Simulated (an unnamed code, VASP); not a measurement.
**One calculation of SrLaMg6, two programs**

Contents of INCAR:

```
SYSTEM = SrLaMg6
  PREC = Accurate
  ENCUT = 520
  EDIFF = 1E-6
  ISMEAR = -1
  SIGMA = 0.05
  LREAL = .False.
  LASPH = .True.
  NELM = 80
  ALGO = Fast
  ISIF = 2
  LWAVE = .False.
  LCHARG = .False.
  GGA = PE
  NBANDS = 26
```

The input KPOINTS:

```
Automatic mesh
0
Gamma
  5 5 5
  0 0 0
```

POSCAR

```
SrLaMg6
1.0
    5.4285411203      0.0000000000      0.0000000000
    0.0000000000      3.7496489573      5.8386709208
    0.0000000000     -3.7496489573      5.8386709208
La Sr Mg
1 1 6
Direct
    0.5000000000      0.8452680000      0.8452680000
    0.5000000000      0.3379670000      0.3379670000
    0.0000000000      0.1455890000      0.1455890000
    0.0000000000      0.6564990000      0.6564990000
    0.0000000000      0.6789860000      0.1668880000
    0.0000000000      0.1668880000      0.6789860000
    0.5000000000      0.8293720000      0.3394360000
    0.5000000000      0.3394360000      0.8293720000
```

Contents of input.yaml:

```yaml
crystal:
  lattice:
    - [5.4285411203, 0.0, 0.0]
    - [0.0, 3.7496489573, 5.8386709208]
    - [0.0, -3.7496489573, 5.8386709208]
  atoms:
    - { symbol: La, position: [0.5, 0.845268, 0.845268] }
    - { symbol: Sr, position: [0.5, 0.337967, 0.337967] }
    - { symbol: Mg, position: [0.0, 0.145589, 0.145589] }
    - { symbol: Mg, position: [0.0, 0.656499, 0.656499] }
    - { symbol: Mg, position: [0.0, 0.678986, 0.166888] }
    - { symbol: Mg, position: [0.0, 0.166888, 0.678986] }
    - { symbol: Mg, position: [0.5, 0.829372, 0.339436] }
    - { symbol: Mg, position: [0.5, 0.339436, 0.829372] }
hamiltonian:
  xc: pbe
  pseudopotentials: { kind: paw }
kpoints:
  mp_grid: { grid: [5, 5, 5] }
scf:
  occupations: { method: fermi_dirac, width: 0.05 }
output:
  forces: true
  stress: true
  eigenvalues: true
```

Alike in both runs: task single point; functional PBE; k mesh 5 × 5 × 5; occupations fermi-dirac, width 0.05 eV; no spin polarisation.

|  | VASP | unnamed code |
| --- | --- | --- |
| version | VASP 6.6.1 | unnamed code |
| potentials or method | VASP PAW PBE potentials, release 64 (La, Sr_sv, Mg) | unnamed-code PAW |
| plane-wave cutoff (eV) | 520 | 420 |
| valence electrons in the cell | 33 | 81 |

|  | VASP | unnamed code | unnamed code less VASP |
| --- | --- | --- | --- |
| gap on the k mesh at the Fermi level (eV) | none | none | - |
| pressure (GPa) | -0.5 | -0.5 | +0.05 |
| traceless stress, the component that is largest in VASP (GPa) | 0.19 | 0.17 | -0.019 |
| rms of the force components (eV/Å) | 0.045 | 0.045 | -0.0004 |

Atom by atom the forces differ by 0.002 eV/Å (rms over components). A gap of «none» marks a metal or a gap that the smearing closes. VASP's potentials hold 33 valence electrons a cell and the unnamed code's 81, so a difference there can come from the potentials and not from the codes.

Spin-orbit coupling is off throughout.

Time and hardware:

|  | VASP | unnamed code |
| --- | --- | --- |
| wall time | not given | 8 s |
| run on | 1 core | 4 threads |
| processor | Intel Xeon Platinum 8488C (Sapphire Rapids) | Arm Neoverse V1 |
| launch command | `mpirun -np 1 vasp_std > vasp.out` | `dft run input.yaml --threads 4 --pin off --max-ram 10240MiB --backend cpu --events-out ev --progress --plain --runs-dir out` |

Each time is that of a single run on a host shared with other jobs, which can slow it. A run may also have computed things that aren't shown. The unnamed code was a development build.
